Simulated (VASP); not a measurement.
# AlN (P6_3mc) in VASP: notebook

AlN is run at these levels: PBEsol, LDA; tasks: single point.

Everything below comes from runs of VASP 6.6.1. Logs are shortened: lines on timing, memory, paths and dates and some standing lists are left out, and cuts for length are marked.

## Step 1: The cell of the first run

Symmetry: P6_3mc, No. 186, hexagonal system. The conventional cell has a = 3.114 Å, b = 3.114 Å, c = 4.984 Å, α = 90.00°, β = 90.00°, γ = 120.00°. Al (site symmetry 3m) has 4 N at 1.89 to 1.90 Å within 2.5 Å. N (site symmetry 3m) has 4 Al at 1.89 to 1.90 Å within 2.5 Å.

## Step 2: Single point, PBEsol

File INCAR:

```
SYSTEM = AlN
ALGO     = Normal         ! electronic algorithm
EDIFF    = 1E-7           ! SCF threshold, eV
ENCUT    = 520            ! plane-wave cutoff, eV
GGA      = PS             ! functional
ISIF     = 2              ! what is computed and relaxed
ISMEAR   = 0              ! smearing method
LASPH    = .True.         ! aspherical terms in the spheres
LCHARG   = .False.        ! write CHGCAR
LREAL    = .False.        ! projectors in reciprocal space
LWAVE    = .False.        ! write WAVECAR
NBANDS   = 16             ! bands
NELM     = 60             ! most SCF steps
PREC     = Accurate       ! precision mode
SIGMA    = 0.02           ! smearing width, eV
```

File KPOINTS:

```
k-points
0
Gamma
  9 9 6
  0 0 0
```

File POSCAR:

```
AlN
1.0
    3.1138306911      0.0000000029      0.0000000000
   -1.5569153481      2.6966564802      0.0000000000
    0.0000000000      0.0000000000      4.9835578881
Al N
2 2
Direct
    0.3333333333      0.6666666667     -0.0034967538
    0.6666666667      0.3333333333      0.4965032462
    0.3333333333      0.6666666667      0.3784967538
    0.6666666667      0.3333333333      0.8784967538
```

Potentials or basis: VASP PAW PBE potentials, release 64 (Al, N).

Launch:

```console
cat potpaw_PBE.64/Al/POTCAR potpaw_PBE.64/N/POTCAR > POTCAR
mpirun -np 1 vasp_std > vasp.out
```

OUTCAR:

```text
SYSTEM = AlN
   EDIFF = 1E-7
   ENCUT = 520
   GGA = PS
   ISIF = 2
   ISMEAR = 0
   LASPH = .True.
   LREAL = .False.
   NELM = 60
   PREC = Accurate

 ion  position               nearest neighbor table
   1  0.333  0.667  0.997-   4 1.89   4 1.89   4 1.89   3 1.90   2 3.07   2 3.07   2 3.07   2 3.07
                             2 3.07   2 3.07
   2  0.667  0.333  0.497-   3 1.89   3 1.89   3 1.89   4 1.90   1 3.07   1 3.07   1 3.07   1 3.07
                             1 3.07   1 3.07
   3  0.333  0.667  0.378-   2 1.89   2 1.89   2 1.89   1 1.90
   4  0.667  0.333  0.878-   1 1.89   1 1.89   1 1.89   2 1.90

  LATTYP: Found a hexagonal cell.
 ALAT       =     3.1138306911
 C/A-ratio  =     1.6004588504

  Lattice vectors:

 A1 = (   3.1138306911,   0.0000000029,   0.0000000000)
 A2 = (  -1.5569153481,   2.6966564802,   0.0000000000)
 A3 = (   0.0000000000,   0.0000000000,   4.9835578881)

Analysis of symmetry for initial positions (statically):
=====================================================================
 Subroutine PRICEL returns:
 Original cell was already a primitive cell.

 Routine SETGRP: Setting up the symmetry group for a
 hexagonal supercell.

 Subroutine GETGRP returns: Found 12 space group operations
 (whereof  6 operations were pure point group operations)
 out of a pool of 24 trial point group operations.

The static configuration has the point symmetry C_3v.
 The point group associated with its full space group is C_6v.

Analysis of symmetry for dynamics (positions and initial velocities):
=====================================================================
 Subroutine PRICEL returns:
 Original cell was already a primitive cell.

 Routine SETGRP: Setting up the symmetry group for a
 hexagonal supercell.

 Subroutine GETGRP returns: Found 12 space group operations
 (whereof  6 operations were pure point group operations)
 out of a pool of 24 trial point group operations.

The dynamic configuration has the point symmetry C_3v.
 The point group associated with its full space group is C_6v.

 Subroutine INISYM returns: Found 12 space group operations
 (whereof  6 operations are pure point group operations),
 and found     1 'primitive' translations

----------------------------------------------------------------------------------------

                                     Primitive cell

  volume of cell :      41.8466

  direct lattice vectors                    reciprocal lattice vectors
     3.113830691  0.000000003  0.000000000     0.321147840  0.185414792  0.000000000
    -1.556915348  2.696656480  0.000000000    -0.000000000  0.370829584  0.000000000
     0.000000000  0.000000000  4.983557888     0.000000000  0.000000000  0.200659854

  length of vectors
     3.113830691  3.113830691  4.983557888     0.370829584  0.370829584  0.200659854

  position of ions in fractional coordinates (direct lattice)
     0.333333333  0.666666667  0.996503246
     0.666666667  0.333333333  0.496503246
     0.333333333  0.666666667  0.378496754
     0.666666667  0.333333333  0.878496754

  ion indices of the primitive-cell ions
   primitive index   ion index
                 1           1
                 2           2
                 3           3
                 4           4

----------------------------------------------------------------------------------------

 KPOINTS: k-points

Automatic generation of k-mesh.
 Grid dimensions read from file:
 generate k-points for:    9    9    6

 Generating k-lattice:

  Cartesian coordinates                     Fractional coordinates (reciprocal lattice)
     0.035683093  0.020601644  0.000000000     0.111111111  0.000000000  0.000000000
    -0.000000000  0.041203287  0.000000000     0.000000000  0.111111111  0.000000000
     0.000000000  0.000000000  0.033443309     0.000000000  0.000000000  0.166666667

  Length of vectors
     0.041203287  0.041203287  0.033443309

  Shift w.r.t. Gamma in fractional coordinates (k-lattice)
     0.000000000  0.000000000  0.000000000

 Subroutine IBZKPT returns following result:
 ===========================================

 Found     48 irreducible k-points:

 Following reciprocal coordinates:
            Coordinates               Weight
  0.000000  0.000000  0.000000      1.000000
  0.111111  0.000000  0.000000      6.000000
  0.222222  0.000000  0.000000      6.000000
  0.333333  0.000000  0.000000      6.000000
  0.444444  0.000000  0.000000      6.000000
  0.111111  0.111111  0.000000      6.000000
[... 16 lines left out ...]
  0.333333  0.222222  0.166667     24.000000
  0.333333  0.333333  0.166667      4.000000
 [... further k-points ...]
   k-points           NKPTS =     48   k-points in BZ     NKDIM =     48   number of bands    NBANDS=     16
   number of dos      NEDOS =    301   number of ions     NIONS =      4
   total plane-waves  NPLWV =  23040
   dimension x,y,z NGX =    24 NGY =   24 NGZ =   40
   dimension x,y,z NGXF=    48 NGYF=   48 NGZF=   80
   ions per type =               2   2
   NGX,Y,Z   is equivalent  to a cutoff of  12.81, 12.81, 13.34 a.u.
   NGXF,Y,Z  is equivalent  to a cutoff of  25.63, 25.63, 26.69 a.u.
 SYSTEM =  AlN
   PREC   = accura    normal or accurate (medium, high low for compatibility)
   ISTART =      0    job   : 0-new  1-cont  2-samecut
   ICHARG =      2    charge: 1-file 2-atom 10-const
   ISPIN  =      1    spin polarized calculation?
   LNONCOLLINEAR =      F non collinear calculations
   LSORBIT =      F    spin-orbit coupling
   LASPH  =      T    aspherical Exc in radial PAW
   ENCUT  =  520.0 eV  38.22 Ry    6.18 a.u.   5.79  5.79  9.27*2*pi/ulx,y,z
   NELM   =     60;   NELMIN=  2; NELMDL= -5     # of ELM steps
   EDIFF  = 0.1E-06   stopping-criterion for ELM
   LREAL  =      F    real-space projection
   EDIFFG = 0.1E-05   stopping-criterion for IOM
   NSW    =      0    number of steps for IOM
   IBRION =     -1    ionic relax: 0-MD 1-quasi-New 2-CG
   NFREE  =      0    steps in history (QN), initial steepest desc. (CG)
   ISIF   =      2    stress and relaxation
   ISYM   =      2    0-nonsym 1-usesym 2-fastsym
   POTIM  = 0.5000    time-step for ionic-motion
   TEBEG  =    0.0;   TEEND  =   0.0 temperature during run
   PSTRESS=    0.0 pullay stress
   NELECT =      16.0000    total number of electrons
   NUPDOWN=      -1.0000    fix difference up-down
   EMIN   =  10.00;   EMAX   =-10.00  energy-range for DOS
   EFERMI =   0.00;   METHOD = LEGACY
   ISMEAR =     0;   SIGMA  =   0.02  broadening in eV -4-tet -1-fermi 0-gaus
   EFERMI_NEDOS =   21; number of points for ismear=-14 and -15
   IALGO  =     38    algorithm
   IMIX   =      4    mixing-type and parameters
     AMIX     =   0.40;   BMIX     =  1.00
     AMIX_MAG =   1.60;   BMIX_MAG =  1.00
  volume/ion in A,a.u.               =      10.46        70.60
  Fermi-wavevector in a.u.,A,eV,Ry     =   1.188214  2.245399 19.209430  1.411853
  Thomas-Fermi vector in A             =   2.324349
   LORBIT       =      0    0 simple, 1 ext, 2 COOP (PROOUT), +10 PAW based schemes
   GGA     = PS    functional components
   LHFCALC =     F    Hartree Fock is set to
   AEXX    =    0.0000 exact exchange contribution
   IVDW    =     0    specifies the selected vdW correction
   LEPSILON=     F    determine dielectric tensor
   LRPA    =     F    only Hartree local field effects (RPA)
 non-spin polarized calculation
 Gauss-broadening in eV      SIGMA  =   0.02
  energy-cutoff  :      520.00
  volume of cell :       41.85
 maximum number of plane-waves:      1152
 NGX is ok and might be reduce to    24
   NGX = 11   NGY = 11   NGZ = 19

 number of electron      15.9999997 magnetization

 Free energy of the ion-electron system (eV)
  ---------------------------------------------------
  ext. energy  EPLUGINS =         0.00000000
  ---------------------------------------------------
  free energy    TOTEN  =       -31.31239958 eV

  energy without entropy =      -31.31239958  energy(sigma->0) =      -31.31239958

 E-fermi :   6.1588     XC(G=0): -11.0992

 val. band max:        6.0504658627   @ k =   0.0000   0.0000   0.0000
 cond. band min:      10.1613185802   @ k =   0.0000   0.0000   0.0000
 fundamental gap:      4.1108527175
 Fermi energy:         6.1587697505

 k-point     1 :       0.0000    0.0000    0.0000
  band No.  band energies     occupation
      1      -9.1110      2.00000
      2      -6.9314      2.00000
      3       0.0006      2.00000
      4       5.1720      2.00000
      5       5.1720      2.00000
      6       5.8262      2.00000
[... 8 lines left out ...]
     15      19.0697      0.00000
     16      19.0697      0.00000

 k-point     2 :       0.1111    0.0000    0.0000
  band No.  band energies     occupation
      1      -8.9530      2.00000
      2      -6.8425      2.00000
      3       0.1882      2.00000
      4       4.4604      2.00000
      5       4.9724      2.00000
      6       5.1419      2.00000
[... 8 lines left out ...]
     15      18.9098      0.00000
     16      19.0828      0.00000

 k-point     3 :       0.2222    0.0000    0.0000
  band No.  band energies     occupation
      1      -8.5040      2.00000
      2      -6.6197      2.00000
      3       0.7335      2.00000
      4       2.9476      2.00000
      5       3.8812      2.00000
      6       4.5631      2.00000
[... 8 lines left out ...]
     15      18.1020      0.00000
     16      18.8437      0.00000

 k-point     4 :       0.3333    0.0000    0.0000
  band No.  band energies     occupation
      1      -7.8554      2.00000
      2      -6.4045      2.00000
      3       1.5030      2.00000
      4       1.5747      2.00000
      5       2.6974      2.00000
      6       4.1828      2.00000
[... 8 lines left out ...]
     15      18.0285      0.00000
     16      20.3070      0.00000
[... 324 lines left out ...]
 k-point    22 :       0.2222    0.2222    0.1667
  band No.  band energies     occupation
      1      -7.4424      2.00000
      2      -6.4190      2.00000
      3       1.4129      2.00000
      4       1.6495      2.00000
      5       2.9324      2.00000
      6       3.3606      2.00000
[... 8 lines left out ...]
     15      18.1650      0.00000
     16      20.8735      0.00000

 k-point    23 :       0.3333    0.2222    0.1667
  band No.  band energies     occupation
      1      -6.9137      2.00000
      2      -6.4101      2.00000
      3       0.9986      2.00000
      4       1.6933      2.00000
      5       2.5085      2.00000
      6       3.5354      2.00000
[... 8 lines left out ...]
     15      18.6755      0.00000
     16      20.7307      0.00000

 k-point    24 :       0.3333    0.3333    0.1667
  band No.  band energies     occupation
      1      -6.5659      2.00000
      2      -6.5659      2.00000
      3       1.2826      2.00000
      4       1.8417      2.00000
      5       1.8417      2.00000
      6       3.3208      2.00000
[... 8 lines left out ...]
     15      18.9500      0.00000
     16      21.0086      0.00000

 [... further k-points ...]
[... 5 lines left out ...]
  --------------------------------------------------------------------------------------
  -------------------------------------------------------------------------------------
  Total       -0.0075438     -0.0075438     -0.0050098      0.0000000     -0.0000000      0.0000000
  in kB       -0.2888300     -0.2888300     -0.1918100      0.0000000     -0.0000000      0.0000000
  external PRESSURE =      -0.2564900 kB  Pullay stress =       0.0000000 kB

 VOLUME and BASIS-vectors are now :
 -----------------------------------------------------------------------------
  energy-cutoff  :      520.00
  volume of cell :       41.85
      direct lattice vectors                 reciprocal lattice vectors
     3.113830691  0.000000003  0.000000000     0.321147840  0.185414792  0.000000000
    -1.556915348  2.696656480  0.000000000    -0.000000000  0.370829584  0.000000000
     0.000000000  0.000000000  4.983557888     0.000000000  0.000000000  0.200659854

 POSITION                                       TOTAL-FORCE (eV/Angst)
 -----------------------------------------------------------------------------------
     -0.00000      1.79777      4.96613         0.000000     -0.000000      0.000106
      1.55692      0.89889      2.47435        -0.000000      0.000000      0.000106
     -0.00000      1.79777      1.88626         0.000000      0.000000     -0.000106
      1.55692      0.89889      4.37804         0.000000      0.000000     -0.000106
 -----------------------------------------------------------------------------------
    total drift:                               -0.000000     -0.000000      0.000363

  FREE ENERGIE OF THE ION-ELECTRON SYSTEM (eV)
  ---------------------------------------------------
  free  energy   TOTEN  =       -31.3123995847 eV

  energy  without entropy=      -31.3123995847  energy(sigma->0) =      -31.31239958
```

It took 9.4 s on 1 thread of Intel Xeon 6975P-C (Granite Rapids), shared host; peak memory 0.16 GiB.

What came out:

- Free energy: -31.3124 eV
- Pressure: 0.0 GPa
- Band gap on the k mesh: 4.11 eV, direct

Levels at points of the mesh, in eV from the valence-band top:
```csv
k point,band 6,band 7,band 8,band 9,band 10,band 11
"(0.00, 0.00, 0.00)",-0.22,-0.22,0.00,4.11,6.55,10.49
"(0.00, 0.00, 0.50)",-0.56,-0.56,-0.56,6.36,6.36,10.20
```

Caveat: the PAW data sets were made with another functional, which shifts forces and pressure a little. A hybrid or GW would open this gap; PBEsol tends to underestimate it.

## Step 3: Single point, LDA

File INCAR:

```
SYSTEM = AlN
ALGO = Normal ; EDIFF = 1E-6
ENCUT = 520 ; ISIF = 2
ISMEAR = 0 ; LASPH = .True.
LCHARG = .True. ; LELF = .True.
LREAL = .False. ; LVHAR = .True.
LWAVE = .False. ; NBANDS = 16
NELM = 100 ; PREC = Accurate
SIGMA = 0.02
```

KPOINTS is that of step 2.

POSCAR is that of step 2.

Potentials or basis: VASP PAW LDA potentials, release 64 (Al, N).

Launch:

```console
cat potpaw_LDA.64/Al/POTCAR potpaw_LDA.64/N/POTCAR > POTCAR
mpirun -np 1 vasp_std > vasp.out
```

OUTCAR:

```text
SYSTEM = AlN
   EDIFF = 1E-6
   ENCUT = 520
   ISIF = 2
   ISMEAR = 0
   LASPH = .True.
   LREAL = .False.
   NELM = 100
   PREC = Accurate

 ion  position               nearest neighbor table
   1  0.333  0.667  0.997-   4 1.89   4 1.89   4 1.89   3 1.90   2 3.07   2 3.07   2 3.07   2 3.07
                             2 3.07   2 3.07
   2  0.667  0.333  0.497-   3 1.89   3 1.89   3 1.89   4 1.90   1 3.07   1 3.07   1 3.07   1 3.07
                             1 3.07   1 3.07
   3  0.333  0.667  0.378-   2 1.89   2 1.89   2 1.89   1 1.90
   4  0.667  0.333  0.878-   1 1.89   1 1.89   1 1.89   2 1.90

  LATTYP: Found a hexagonal cell.
 ALAT       =     3.1138306911
 C/A-ratio  =     1.6004588504

  Lattice vectors:

 A1 = (   3.1138306911,   0.0000000029,   0.0000000000)
 A2 = (  -1.5569153481,   2.6966564802,   0.0000000000)
 A3 = (   0.0000000000,   0.0000000000,   4.9835578881)

Analysis of symmetry for initial positions (statically):
=====================================================================
 Subroutine PRICEL returns:
 Original cell was already a primitive cell.

 Routine SETGRP: Setting up the symmetry group for a
 hexagonal supercell.

 Subroutine GETGRP returns: Found 12 space group operations
[... 170 lines left out ...]
  energy without entropy =      -32.82970665  energy(sigma->0) =      -32.82970665

 E-fermi :   6.0385     XC(G=0): -11.2372

 val. band max:        5.8786996012   @ k =   0.0000   0.0000   0.0000
 cond. band min:      10.0857273624   @ k =   0.0000   0.0000   0.0000
 fundamental gap:      4.2070277612
 Fermi energy:         6.0384609174

 k-point     1 :       0.0000    0.0000    0.0000
  band No.  band energies     occupation
      1      -9.1461      2.00000
      2      -6.9296      2.00000
      3      -0.1647      2.00000
      4       4.9997      2.00000
      5       4.9997      2.00000
      6       5.6557      2.00000
[... 433 lines left out ...]
      3       1.1214      2.00000
      4       1.6621      2.00000
      5       1.6621      2.00000
      6       3.1531      2.00000
[... 8 lines left out ...]
     15      18.7459      0.00000
     16      20.7070      0.00000

 [... further k-points ...]
[... 5 lines left out ...]
  --------------------------------------------------------------------------------------
  -------------------------------------------------------------------------------------
  Total       -1.1658665     -1.1658665     -1.0859310      0.0000000      0.0000000      0.0000000
  in kB      -44.6374381    -44.6374381    -41.5769551      0.0000000      0.0000000      0.0000000
  external PRESSURE =     -43.6172771 kB  Pullay stress =       0.0000000 kB

 VOLUME and BASIS-vectors are now :
 -----------------------------------------------------------------------------
  energy-cutoff  :      520.00
  volume of cell :       41.85
      direct lattice vectors                 reciprocal lattice vectors
     3.113830691  0.000000003  0.000000000     0.321147840  0.185414792  0.000000000
    -1.556915348  2.696656480  0.000000000    -0.000000000  0.370829584  0.000000000
     0.000000000  0.000000000  4.983557888     0.000000000  0.000000000  0.200659854

 POSITION                                       TOTAL-FORCE (eV/Angst)
 -----------------------------------------------------------------------------------
     -0.00000      1.79777      4.96613         0.000000     -0.000000      0.010795
      1.55692      0.89889      2.47435        -0.000000     -0.000000      0.010795
     -0.00000      1.79777      1.88626        -0.000000     -0.000000     -0.010795
      1.55692      0.89889      4.37804         0.000000      0.000000     -0.010795
 -----------------------------------------------------------------------------------
    total drift:                               -0.000000      0.000000      0.000363

  FREE ENERGIE OF THE ION-ELECTRON SYSTEM (eV)
  ---------------------------------------------------
  free  energy   TOTEN  =       -32.8297066528 eV

  energy  without entropy=      -32.8297066528  energy(sigma->0) =      -32.82970665
```

OSZICAR:

```text
N       E                     dE             d eps       ncg     rms          rms(c)
DAV:   1     0.370114959806E+02    0.37011E+02   -0.74177E+03  1544   0.899E+02
DAV:   2    -0.346838577401E+02   -0.71695E+02   -0.65725E+02  2160   0.178E+02
DAV:   3    -0.378522513715E+02   -0.31684E+01   -0.31593E+01  1912   0.379E+01
DAV:   4    -0.378684271080E+02   -0.16176E-01   -0.16175E-01  1936   0.326E+00
DAV:   5    -0.378685891826E+02   -0.16207E-03   -0.16207E-03  1888   0.318E-01    0.122E+01
DAV:   6    -0.329432430839E+02    0.49253E+01   -0.11430E+01  1600   0.239E+01    0.432E+00
DAV:   7    -0.328911206276E+02    0.52122E-01   -0.49640E-01  1880   0.464E+00    0.281E+00
DAV:   8    -0.328323483798E+02    0.58772E-01   -0.70697E-02  1584   0.223E+00    0.349E-01
DAV:   9    -0.328296025502E+02    0.27458E-02   -0.56901E-03  1896   0.539E-01    0.223E-01
DAV:  10    -0.328297569606E+02   -0.15441E-03   -0.57738E-04  1720   0.152E-01    0.116E-01
DAV:  11    -0.328297070725E+02    0.49888E-04   -0.86303E-05  1816   0.686E-02    0.206E-02
DAV:  12    -0.328297066528E+02    0.41966E-06   -0.14427E-06  1576   0.928E-03
   1 F= -.32829707E+02 E0= -.32829707E+02  d E =-.450648E-32
```

stdout:

```text
POSCAR found type information on POSCAR AlN
 POSCAR found :  2 types and       4 ions
 scaLAPACK will be used
 LDA part: xc-table for (Slater(with rela. corr.)+CA(PZ))
 , standard interpolation
 POSCAR, INCAR and KPOINTS ok, starting setup
 FFT: planning ... GRIDC
 FFT: planning ... GRID_SOFT
 FFT: planning ... GRID
 WAVECAR not read
 entering main loop
```

Wall time 7.9 s (1 thread of Intel Xeon 6975P-C (Granite Rapids), shared host); peak memory 0.14 GiB.

Results:

```
Free energy            : -32.8297 eV
Pressure               : -4.4 GPa
Largest force          : 0.011 eV/Å
Band gap on the k mesh : 4.21 eV, direct
```

Forces on the atoms (eV/Å):
```
Al   0.000  0.000  0.011
Al   0.000  0.000  0.011
N    0.000  0.000 -0.011
N    0.000  0.000 -0.011
```

Levels at points of the mesh, in eV from the valence-band top:
| k point | band 6 | band 7 | band 8 | band 9 | band 10 | band 11 |
| --- | --- | --- | --- | --- | --- | --- |
| (0.00, 0.00, 0.00) | -0.22 | -0.22 | 0.00 | 4.21 | 6.52 | 10.46 |
| (0.00, 0.00, 0.50) | -0.56 | -0.56 | -0.56 | 6.40 | 6.40 | 10.12 |
